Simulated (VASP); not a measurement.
# AlBP2: single point with PBE

AlBP2:

```xyz
4
Lattice="1.7647 1.0188 5.9504 -1.7647 1.0188 5.9504 0.0000 -2.0377 5.9504" Properties=species:S:1:pos:R:3 pbc="T T T"
B     1.7647    1.0188    5.9136
Al    0.0000    0.0000    8.9029
P     0.0000    0.0000    6.5326
P     0.0000    0.0000   15.8410
```

* Program: VASP 6.6.1
* Task: single point
* Functional: PBE
* Potentials or basis: VASP PAW PBE potentials, release 64 (B, Al, P)
* Cutoff: 500 eV
* k mesh: 6 × 6 × 6
* Occupations: gaussian, width 0.01 eV
* Spin: no spin polarisation
* Dipole correction: no
* Further INCAR settings: ALGO = Normal; EDIFF = 1e-06; NBANDS = 16

| Item | Value |
| --- | --- |
| Pressure | 1.1 GPa |
| Largest force | 0.154 eV/Å |
| Band gap on the k mesh | 0.75 eV (least direct gap 1.50 eV) |

Forces in eV/Å, atoms in the order of the input:
```
B    0.000  0.000  0.051
Al   0.000  0.000 -0.078
P    0.000  0.000 -0.128
P    0.000  0.000  0.154
```

Stress tensor (GPa, compression positive):
```
1.04 0.00 0.00
0.00 1.04 0.00
0.00 0.00 1.14
```

Levels at points of the mesh, in eV from the valence-band top:
```csv
k point,band 6,band 7,band 8,band 9,band 10,band 11
"(0.00, 0.00, 0.00)",-0.87,0.00,0.00,1.50,2.51,2.84
"(0.50, 0.00, 0.00)",-3.93,-3.60,-1.74,1.45,2.54,3.92
"(0.50, 0.50, 0.00)",-3.77,-1.93,-1.26,0.75,0.95,2.62
"(0.50, 0.50, 0.50)",-2.04,-0.26,-0.26,1.63,3.26,3.30
```

Run time: 81 s on 1 thread of Intel(R) Xeon(R) Processor (Emerald Rapids) (shared host), peak memory 0.31 GiB.

Caveat: semilocal functionals underestimate gaps, and a narrow one can read as zero. A k mesh can miss the band edges.
